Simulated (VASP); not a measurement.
TeW, 2 atoms in the cell. It takes space group F-43m (No. 216, cubic). The conventional cell has a = 6.178 Å, b = 6.178 Å, c = 6.178 Å, α = 90.00°, β = 90.00°, γ = 90.00°. Within 3.5 Å of Te (site symmetry -43m) lie 4 W at 2.68 Å. W (site symmetry -43m) has 4 Te at 2.68 Å within 3.5 Å. The cell was generated, and may not be a known phase.

| Quantity | Value |
| --- | --- |
| Program | VASP 6.6.1 |
| Task | relaxation of cell and atoms |
| Functional | PBE |
| Potentials or basis | VASP PAW PBE potentials, release 64 (Te, W_sv) |
| Cutoff | 500 eV |
| k mesh | 6 × 6 × 6 |
| Occupations | gaussian, width 0.2 eV |
| Spin | no spin polarisation |
| Dipole correction | no |
| Further INCAR settings | ALGO = Normal; EDIFF = 1e-07; IBRION = 2; EDIFFG = -0.08; NSW = 36; ISIF = 3 |

Potentials or basis: VASP PAW PBE potentials, release 64 (Te, W_sv).

The run is started by

```console
$ cat potpaw_PBE.64/Te/POTCAR potpaw_PBE.64/W_sv/POTCAR > POTCAR
$ mpirun -np 1 vasp_std > vasp.out
```

Hardware: 1 thread of Intel Xeon 8481C (shared host).

Q: How long does it take, and how much memory?

A: It took 32 s on 1 thread of Intel Xeon 8481C, with other jobs on the host, peak memory 0.19 GiB. Counts: scf iterations 35, k points 16, ion steps 3.
